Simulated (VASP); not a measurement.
Runs of VASP 6.6.1 on Y. The structure is that of space group P6_3/mmc (No. 194), or close to it. The cells are those of the table. 

```csv
task,cell,cutoff (eV),gap on the mesh (eV),pressure (GPa)
single point,"a = 3.491, b = 3.491, c = 5.465 Å, angles 90.0, 90.0, 120.0°, 2 atoms",520,none,3.8
single point,"a = 3.540, b = 3.540, c = 5.531 Å, angles 90.0, 90.0, 120.0°, 2 atoms",520,none,1.8
single point,"a = 3.287, b = 3.287, c = 5.222 Å, angles 90.0, 90.0, 120.0°, 2 atoms",520,none,14.7
relaxation of cell and atoms,"relaxed to 15 GPa from a = 3.592, b = 3.592, c = 5.614 Å, angles 90.0, 90.0, 120.0°, 2 atoms",600,none,15.0
single point,"a = 3.370, b = 3.370, c = 5.314 Å, angles 90.0, 90.0, 120.0°, 2 atoms",520,none,(a)
single point,"a = 3.566, b = 3.566, c = 5.569 Å, angles 90.0, 90.0, 120.0°, 2 atoms",520,none,0.9
single point,"a = 3.592, b = 3.592, c = 5.614 Å, angles 90.0, 90.0, 120.0°, 2 atoms",520,none,(b)
relaxation of cell and atoms,"relaxed to 10 GPa from a = 3.592, b = 3.592, c = 5.614 Å, angles 90.0, 90.0, 120.0°, 2 atoms",600,none,10.0
```

Alike in all rows: level PBEsol; potentials or basis VASP PAW PBE potentials, release 64 (Y_sv); no spin polarisation; k mesh 16 × 16 × 8; smearing fermi-dirac 0.1 eV.

Question: Fill in the values left out.

Answer: (a) 9.7; (b) -0.1.

Caveats: the PAW data sets were made with another functional, which shifts forces and pressure a little; the cell stands under pressure (at least some runs); the cell is relaxed towards a set pressure, so the run minimises the enthalpy, not the energy (at least some runs).

A k mesh can miss the band edges, and the runs leave out spin-orbit coupling on Y.

A gap of «none» marks levels without a gap at the run's occupations.

Wall time of the runs with 2 atoms in the input: PBEsol single point (6 runs), 35 to 68 s each on one MPI rank of Intel Xeon 6975P-C (Granite Rapids); PBEsol cell relaxation (2 runs), 13 to 15 min each on one MPI rank of Intel Xeon Platinum 8488C (Sapphire Rapids). Launch command: `mpirun -np 1 vasp_std > vasp.out`. This isn't a like-for-like benchmark. The hosts were shared, so the times are rough.
